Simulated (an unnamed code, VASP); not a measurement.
One calculation of WSe2, two programs

Contents of INCAR:

```
PREC = Accurate
ENCUT = 500
EDIFF = 1E-6
ISMEAR = 0
SIGMA = 0.05
LREAL = F
LASPH = T
NELM = 120
ALGO = Normal
ISIF = 2
LWAVE = F
LCHARG = F
NBANDS = 20
GGA_COMPAT = F
```

Contents of KPOINTS:

```
regular mesh
0
Gamma
  9 9 2
```

Contents of POSCAR:

```
WSe2
1.0
    3.2905780679      0.0000000000      0.0000000000
   -1.6452890339      2.8497241999      0.0000000000
    0.0000000000      0.0000000000     16.6603124568
W Se
1 2
Direct
    0.0000000000      0.0000000000     -0.0020626924
    0.3333333333      0.6666666667      0.1023289438
    0.3333333333      0.6666666667      0.9024728870
```

Input for the unnamed code:

```yaml
crystal:
  lattice:
    - [3.2905780679, 0.0, 0.0]
    - [-1.6452890339, 2.8497241999, 0.0]
    - [0.0, 0.0, 16.6603124568]
  atoms:
    - { symbol: W, position: [0.0, 0.0, -0.0020626924] }
    - { symbol: Se, position: [0.3333333333, 0.6666666667, 0.1023289438] }
    - { symbol: Se, position: [0.3333333333, 0.6666666667, 0.902472887] }
basis:
  ecutwfc: 420
kpoints:
  mp_grid: { grid: [9, 9, 2] }
hamiltonian:
  xc: lda
  pseudopotentials: { kind: paw, paw: { folder: soft_1 } }
scf:
  occupations: { method: gaussian, width: 0.05 }
output:
  forces: true
  stress: true
  eigenvalues: true
```

Change from the starting cell: mode 9 frozen in at -0.040 Å, equal normal strain along x and y +0.0133.

Alike in both runs: task single point; functional LDA; k mesh 9 × 9 × 2; occupations gaussian, width 0.05 eV; no spin polarisation.

|  | VASP | unnamed code |
| --- | --- | --- |
| version | VASP 6.6.1 | unnamed code |
| potentials or method | VASP PAW LDA potentials, release 64 (W_sv, Se), cutoff 500 eV | scalar-relativistic, plane waves, PAW |
| valence electrons in the cell | 26 | 46 |

The unnamed code gave:

| Quantity | Value |
| --- | --- |
| gap on the k mesh at the Fermi level (eV) | 1.61 |
| least direct gap on the mesh (eV) | 1.61 |
| rms of the force components (eV/Å) | 0.873 |

Problem. Which values does VASP return?

Solution. gap on the k mesh at the Fermi level (eV): 1.61; least direct gap on the mesh (eV): 1.61; rms of the force components (eV/Å): 0.879.

LDA's correlation is that of Perdew and Zunger in VASP and of Perdew and Wang (1992) in the unnamed code. Atom by atom the forces differ by 0.047 eV/Å (rms over components). VASP's potentials hold 26 valence electrons a cell and the unnamed code's 46, so a difference there can come from the potentials and not from the codes.

Neither program's run includes spin-orbit coupling.

Time and hardware:

|  | unnamed code | VASP |
| --- | --- | --- |
| wall time | 16 s | not given |
| run on | 1 thread | 1 core |
| processor | Arm Neoverse N1 | Intel Xeon Platinum 8488C (Sapphire Rapids) |
| launch command | `dft run input.yaml --threads 1 --pin off --max-ram 2048MiB --backend cpu --events-out ev --progress --plain --runs-dir out` | `mpirun -np 1 vasp_std > vasp.out` |

Each run was timed once on a shared host, so it is rough. A run may also have computed things that aren't shown. The unnamed code was a development build. These times show the scale of the cost.
